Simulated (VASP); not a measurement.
ZnAu:

```
Zn Au
1.0
     3.18564    0.00000    0.00000
     0.00000    3.18564    0.00000
     0.00000    0.00000    3.18564
Zn Au
1 1
Direct
  0.50000 0.50000 0.50000
  0.00000 0.00000 0.00000
```

Base run:

```yaml
Program: VASP 6.6.1
Functional: PBE
Potentials_or_basis: VASP PAW PBE potentials, release 64 (Zn, Au)
Cutoff: 520 eV
k_mesh: 6 × 6 × 6
Occupations: gaussian, width 0.05 eV
Spin: no spin polarisation
```

Its results: band gap on the k mesh zero (an odd number of electrons rules out a gap without spin polarisation); pressure 0.5 GPa.

Q: The run is repeated on the same cell with these changes: functional from PBE to r2SCAN; cutoff from 520 eV to 550 eV; k mesh from 6 × 6 × 6 to 10 × 10 × 10. What comes out?

A: Band gap on the k mesh zero (an odd number of electrons rules out a gap without spin polarisation); pressure -4.2 GPa.

Several settings changed at once.

Caveats: spin-orbit coupling is left out, which moves the levels of the heavy elements; the cell stands under tension (at least some runs); the PAW data sets were made with another functional, which shifts forces and pressure a little (at least some runs).

Wall-clock times with 2 atoms in the input: PBE single point, 5.4 s on one MPI rank of Intel Xeon Platinum 8124M (Skylake/Cascade Lake); r2SCAN single point, 48 s on one MPI rank of Intel Xeon 8481C. Launch command: `mpirun -np 1 vasp_std > vasp.out`. This isn't a like-for-like benchmark. The hosts were shared with other jobs, which can slow a run.
